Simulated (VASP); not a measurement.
Here is a VASP 6.6.1 calculation.

INCAR

```
SYSTEM = YTi
  PREC = Accurate
  ENCUT = 550
  EDIFF = 1E-6
  ISMEAR = -1
  SIGMA = 0.05
  LREAL = .FALSE.
  LASPH = .TRUE.
  NELM = 300
  ALGO = All
  ISIF = 2
  LWAVE = .FALSE.
  LCHARG = .FALSE.
  GGA = PE
  NBANDS = 18
  GGA_COMPAT = .FALSE.
  ISEARCH = 1
  KPAR = 4
```

The input KPOINTS:

```
Automatic mesh
0
G
  8 8 8
  0 0 0
```

The input POSCAR:

```
YTi
1.0
    3.5902818391      0.0000000000      0.0000000000
    0.0000000000      3.5902818391      0.0000000000
    0.0000000000      0.0000000000      3.5902818391
Y Ti
1 1
Direct
    0.5000000000      0.5000000000      0.5000000000
    0.0000000000      0.0000000000      0.0000000000
```

Potentials or basis: VASP PAW PBE potentials, release 64 (Y_sv, Ti_sv).

The run is started by

```sh
$ cat potpaw_PBE.64/Y_sv/POTCAR potpaw_PBE.64/Ti_sv/POTCAR > POTCAR
$ mpirun -np 4 vasp_std > vasp.out
```

Question: Estimate the pressure.

Answer: 2.1 GPa.

Question: What does it give for the band gap on the k mesh?

Answer: Zero (an odd number of electrons rules out a gap without spin polarisation).

The PBE single point behind this (2 atoms in its input) took 15 s of wall time on 4 MPI ranks of AMD EPYC 9R45 (Zen 5). The host was shared with other jobs, which can slow a run.
